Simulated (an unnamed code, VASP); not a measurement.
# Two plane-wave programs on As

The input INCAR:

```
SYSTEM = As
PREC = Accurate ; ENCUT = 400
EDIFF = 1E-8 ; ISMEAR = -1
SIGMA = 0.05 ; LREAL = .FALSE.
LASPH = .TRUE. ; NELM = 120
ALGO = Normal ; ISIF = 2
LWAVE = .FALSE. ; LCHARG = .FALSE.
LEFG = .TRUE. ; NBANDS = 22
GGA_COMPAT = .FALSE.
```

File KPOINTS:

```
Automatic mesh
0
G
  12 12 12
  0 0 0
```

POSCAR

```
As
1.0
    1.8774110887      1.0839237974      3.7043351684
   -1.8774110887      1.0839237974      3.7043351684
    0.0000000000     -2.1678475948      3.7043351684
As
2
Direct
    0.2244335900      0.2244335900      0.2244335900
    0.7755664100      0.7755664100      0.7755664100
```

Input for the unnamed code:

```yaml
crystal:
  lattice:
    - [1.8774110887, 1.0839237974, 3.7043351684]
    - [-1.8774110887, 1.0839237974, 3.7043351684]
    - [0.0, -2.1678475948, 3.7043351684]
  atoms:
    - { symbol: As, position: [0.22443359, 0.22443359, 0.22443359] }
    - { symbol: As, position: [0.77556641, 0.77556641, 0.77556641] }
kpoints:
  mp_grid: { grid: [12, 12, 12] }
  band_path:
    path:
      - [0.0, 0.0, 0.0]
      - [0.5, 0.5, 0.5]
      - [0.776253106, 0.223746894, 0.5]
      - [0.5, -0.223746894, 0.223746894]
      - [0.5, 0.0, 0.0]
      - [0.0, 0.0, 0.0]
      - [0.361873447, -0.361873447, 0.0]
      - [0.638126553, 0.0, 0.361873447]
      - [0.5, 0.0, 0.5]
    npoints: 5
scf:
  occupations: { method: fermi_dirac, width: 0.05 }
hamiltonian:
  xc: lda
  pseudopotentials: { kind: paw }
output:
  forces: true
  stress: true
  eigenvalues: true
  efg: { contact_densities: true }
```

Alike in both runs: task electric field gradients; functional LDA; k mesh 12 × 12 × 12; occupations fermi-dirac, width 0.05 eV; no spin polarisation.

|  | VASP | unnamed code |
| --- | --- | --- |
| version | VASP 6.6.1 | unnamed code |
| potentials or method | VASP PAW LDA potentials, release 64 (As_d) | PAW with the unnamed code's default frozen-core files, scalar-relativistic |
| plane-wave cutoff (eV) | 400 | 420 |
| valence electrons in the cell | 30 | 30 |

```csv
,VASP,unnamed code,unnamed code less VASP
rms of the force components (eV/Å),0.052,0.030,-0.0219
size of Vzz on the site where it differs most (V/Å²),52.7,54.3,+1.64
```

LDA's correlation is that of Perdew and Zunger in VASP and of Perdew and Wang (1992) in the unnamed code. Atom by atom the forces differ by 0.022 eV/Å (rms over components).

Run times:

|  | unnamed code | VASP |
| --- | --- | --- |
| wall time | 10 s | not given |
| run on | 1 thread | 1 core |
| processor | Arm Neoverse V2 | Intel Xeon Platinum 8259CL (Skylake/Cascade Lake) |
| launch command | `dft run input.yaml --threads 1 --pin off --max-ram 2048MiB --backend cpu --events-out ev --progress --plain --runs-dir out` | `mpirun -np 1 vasp_std > vasp.out` |

Each time is that of a single run on a host shared with other jobs, which can slow it. A time includes anything else that the run computed. The unnamed code was a development build. These times show the scale of the cost.
